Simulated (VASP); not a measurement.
# Zr3S2 (R32) in VASP: a series of runs, part 2 of 2

VASP 6.6.1. The steps go on from the part before.

### 3 Single point, PBEsol (strain -0.050 along x and y, +0.025 along z)

Contents of INCAR:

```
SYSTEM = Zr3S2
PREC = Accurate
ENCUT = 520
EDIFF = 1E-6
ISMEAR = 0
SIGMA = 0.15
LREAL = .False.
LASPH = .True.
NELM = 60
ALGO = Normal
ISIF = 2
LWAVE = .False.
LCHARG = .False.
GGA = PS
NBANDS = 32
```

Contents of KPOINTS:

```
Automatic mesh
0
Gamma
  12 12 12
  0 0 0
```

Contents of POSCAR:

```
Zr3S2
1.0
    2.7213442956      1.5711688616      3.5205651416
   -2.7213442956      1.5711688616      3.5205651416
    0.0000000000     -3.1423377232      3.5205651416
Zr S
3 2
Direct
    0.1618381745      0.8381618255      0.5000000000
    0.5000000000      0.1618381745      0.8381618255
    0.8381618255      0.5000000000      0.1618381745
    0.3349612447      0.3349612447      0.3349612447
    0.6650387553      0.6650387553      0.6650387553
```

Potentials or basis: VASP PAW PBE potentials, release 64 (Zr_sv, S).

Command:

```sh
$ cat potpaw_PBE.64/Zr_sv/POTCAR potpaw_PBE.64/S/POTCAR > POTCAR
$ mpirun -np 1 vasp_std > vasp.out
```

OUTCAR:

```text
SYSTEM = Zr3S2
   PREC = Accurate
   ENCUT = 520
   EDIFF = 1E-6
   ISMEAR = 0
   LREAL = .False.
   LASPH = .True.
   NELM = 60
   ISIF = 2
   GGA = PS

 ion  position               nearest neighbor table
   1  0.162  0.838  0.500-   4 2.53   5 2.53   5 2.53   4 2.53   2 3.12   3 3.12   3 3.12   2 3.12
                             3 3.19   2 3.19   2 3.52   3 3.52
   2  0.500  0.162  0.838-   4 2.53   5 2.53   5 2.53   4 2.53   1 3.12   1 3.12   3 3.12   3 3.12
                             3 3.19   1 3.19   3 3.52   1 3.52
   3  0.838  0.500  0.162-   5 2.53   4 2.53   5 2.53   4 2.53   1 3.12   1 3.12   2 3.12   2 3.12
[... 1048 lines left out ...]
  -------------------------------------------------------------------------------------
  Total        8.0812575      8.0812575      3.2584789      0.0000000      0.0000000      0.0000000
  in kB      143.3572098    143.3572098     57.8036826      0.0000000      0.0000000      0.0000000
  external PRESSURE =     114.8393674 kB  Pullay stress =       0.0000000 kB

 VOLUME and BASIS-vectors are now :
 -----------------------------------------------------------------------------
  energy-cutoff  :      520.00
  volume of cell :       90.32
      direct lattice vectors                 reciprocal lattice vectors
     2.721344296  1.571168862  3.520565142     0.183732724  0.106078138  0.094681768
    -2.721344296  1.571168862  3.520565142    -0.183732724  0.106078138  0.094681768
     0.000000000 -3.142337723  3.520565142     0.000000000 -0.212156275  0.094681768

 POSITION                                       TOTAL-FORCE (eV/Angst)
 -----------------------------------------------------------------------------------
     -1.84051      0.00000      5.28085        -0.335856      0.000000     -0.000000
      0.92025     -1.59393      5.28085         0.167928     -0.290860      0.000000
      0.92025      1.59393      5.28085         0.167928      0.290860      0.000000
      0.00000      0.00000      3.53776         0.000000      0.000000     -0.028037
      0.00000      0.00000      7.02394         0.000000      0.000000      0.028037
 -----------------------------------------------------------------------------------
    total drift:                                0.000000     -0.000000      0.000000

  FREE ENERGIE OF THE ION-ELECTRON SYSTEM (eV)
  ---------------------------------------------------
  free  energy   TOTEN  =       -41.5783021953 eV

  energy  without entropy=      -41.5530826910  energy(sigma->0) =      -41.56569244
```

OSZICAR:

```text
N       E                     dE             d eps       ncg     rms          rms(c)
DAV:   1     0.447366419672E+03    0.44737E+03   -0.25110E+04 12128   0.148E+03
DAV:   2    -0.563052633993E+01   -0.45300E+03   -0.43586E+03 14096   0.418E+02
DAV:   3    -0.405353957624E+02   -0.34905E+02   -0.34029E+02 19632   0.920E+01
DAV:   4    -0.431487316863E+02   -0.26133E+01   -0.26034E+01 17824   0.221E+01
DAV:   5    -0.432397495049E+02   -0.91018E-01   -0.91001E-01 17680   0.403E+00    0.302E+01
DAV:   6    -0.416869953249E+02    0.15528E+01   -0.41443E+00 14328   0.106E+01    0.141E+01
DAV:   7    -0.415883671303E+02    0.98628E-01   -0.11566E+00 20608   0.496E+00    0.357E+00
DAV:   8    -0.415800371974E+02    0.83299E-02   -0.17654E-01 14584   0.201E+00    0.630E-01
DAV:   9    -0.415783124315E+02    0.17248E-02   -0.23103E-02 16584   0.717E-01    0.266E-01
DAV:  10    -0.415783040113E+02    0.84201E-05   -0.33069E-03 16008   0.420E-01    0.394E-02
DAV:  11    -0.415783097475E+02   -0.57362E-05   -0.23045E-04 16808   0.820E-02    0.558E-02
DAV:  12    -0.415783018887E+02    0.78588E-05   -0.21057E-05 15848   0.286E-02    0.845E-03
DAV:  13    -0.415783021953E+02   -0.30662E-06   -0.25824E-06 13808   0.671E-03
   1 F= -.41578302E+02 E0= -.41565692E+02  d E =-.252195E-01
```

Wall time 4.9 min (1 thread of AMD EPYC 9R45 (Zen 5), shared host); peak memory 0.49 GiB.

What came out:

```
Free energy            : -41.5783 eV
Pressure               : 11.5 GPa
Largest force          : 0.336 eV/Å
Band gap on the k mesh : zero (bands 24 and 25 overlap by 0.52 eV)
```

Forces in eV/Å, atoms in the order of the input:
```
Zr  -0.336  0.000  0.000
Zr   0.168 -0.291  0.000
Zr   0.168  0.291  0.000
S    0.000  0.000 -0.028
S    0.000  0.000  0.028
```

Levels at points of the mesh, in eV from the Fermi level:
| k point | band 20 | band 21 | band 22 | band 23 | band 24 | band 25 | band 26 | band 27 | band 28 | band 29 |
| --- | --- | --- | --- | --- | --- | --- | --- | --- | --- | --- |
| (0.00, 0.00, 0.00) | -3.95 | -2.92 | -1.97 | 0.14 | 0.14 | 0.77 | 0.77 | 1.96 | 3.20 | 3.20 |
| (0.50, 0.00, 0.00) | -3.40 | -1.34 | -1.25 | -0.96 | -0.69 | -0.15 | 1.00 | 1.89 | 2.17 | 3.01 |
| (0.50, 0.50, 0.00) | -3.55 | -2.25 | -1.21 | -0.94 | -0.40 | -0.29 | 1.05 | 2.15 | 2.17 | 2.62 |
| (0.50, 0.50, 0.50) | -4.30 | -0.84 | -0.69 | -0.19 | -0.19 | 0.52 | 0.52 | 1.26 | 1.26 | 1.93 |

Caveat: the cell differs from its parent crystal (strain -0.050 along x and y, +0.025 along z); the stress differs along the axes, from 6 to 14 GPa; the PAW data sets were made with another functional, which shifts forces and pressure a little.

### 4 Single point, PBEsol (strain +0.000 along x and y, +0.050 along z)

Contents of INCAR:

```
ALGO = Normal
EDIFF = 1E-7
ENCUT = 520
GGA = PS
ISIF = 2
ISMEAR = 0
LASPH = T
LCHARG = F
LREAL = F
LWAVE = F
NBANDS = 32
NELM = 80
PREC = Accurate
SIGMA = 0.15
```

Contents of KPOINTS:

```
k-points
0
Gamma
  12 12 12
```

Changes to POSCAR since step 3:

```diff
@@ -2,5 +2,5 @@
 1.0
-    2.7213442956      1.5711688616      3.5205651416
-   -2.7213442956      1.5711688616      3.5205651416
-    0.0000000000     -3.1423377232      3.5205651416
+    2.8645729427      1.6538619596      3.6064325840
+   -2.8645729427      1.6538619596      3.6064325840
+    0.0000000000     -3.3077239191      3.6064325841
 Zr S
```

Command:

```sh
$ cat potpaw_PBE.64/Zr_sv/POTCAR potpaw_PBE.64/S/POTCAR > POTCAR
$ mpirun -np 1 vasp_std > vasp.out
```

It took 8.3 min on 1 thread of Intel Xeon Platinum 8259CL at 2.50GHz (Skylake/Cascade Lake), shared host; peak memory 0.55 GiB.

The run converged. Its results:

```yaml
Free_energy: -41.8056 eV
Pressure: -5.8 GPa
Largest_force: 0.059 eV/Å
Band_gap_on_the_k_mesh: zero (bands 24 and 25 overlap by 0.33 eV)
```

Forces in eV/Å, atoms in the order of the input:
```
Zr   0.059  0.000  0.000
Zr  -0.030  0.051  0.000
Zr  -0.030 -0.051  0.000
S    0.000  0.000 -0.027
S    0.000  0.000  0.027
```

Stress tensor (GPa, compression positive):
```
-4.09  0.00  0.00
 0.00 -4.09  0.00
 0.00  0.00 -9.32
```

Levels at points of the mesh, in eV from the Fermi level:
```tsv
k point	band 20	band 21	band 22	band 23	band 24	band 25	band 26	band 27	band 28	band 29
(0.00, 0.00, 0.00)	-3.90	-2.67	-1.72	0.08	0.08	0.70	0.70	1.76	2.74	2.74
(0.50, 0.00, 0.00)	-3.42	-1.18	-1.18	-0.81	-0.62	-0.15	0.96	1.68	1.81	2.60
(0.50, 0.50, 0.00)	-3.54	-1.86	-1.10	-0.88	-0.31	-0.17	0.96	1.90	1.95	2.21
(0.50, 0.50, 0.50)	-4.14	-0.77	-0.58	-0.14	-0.14	0.43	0.43	1.10	1.10	1.83
```

Caveat: the cell differs from its parent crystal (strain +0.000 along x and y, +0.050 along z); the stress differs along the axes, from -9 to -4 GPa; the PAW data sets were made with another functional, which shifts forces and pressure a little.

### 5 Summary

| cell | gap on the mesh (eV) | pressure (GPa) | largest force (eV/Å) |
| --- | --- | --- | --- |
| a = 4.588 Å, angles 75.0°, 5 atoms | none | 17.2 | 0.35 |
| a = 4.719 Å, angles 70.4°, 5 atoms | none | 11.5 | 0.34 |
| a = 4.894 Å, angles 71.7°, 5 atoms | none | -5.8 | 0.06 |

Alike in all rows: task single point; level PBEsol; potentials or basis VASP PAW PBE potentials, release 64 (Zr_sv, S); no spin polarisation; k mesh 12 × 12 × 12; cutoff (eV) 520; smearing gaussian 0.15 eV.

Caveats: the PAW data sets were made with another functional, which shifts forces and pressure a little; the stress differs along the axes, from 15 to 21 GPa (at least some runs); the stress differs along the axes, from 6 to 14 GPa (at least some runs); the stress differs along the axes, from -9 to -4 GPa (at least some runs).

Absolute energies hang on the potentials; compare differences alone.
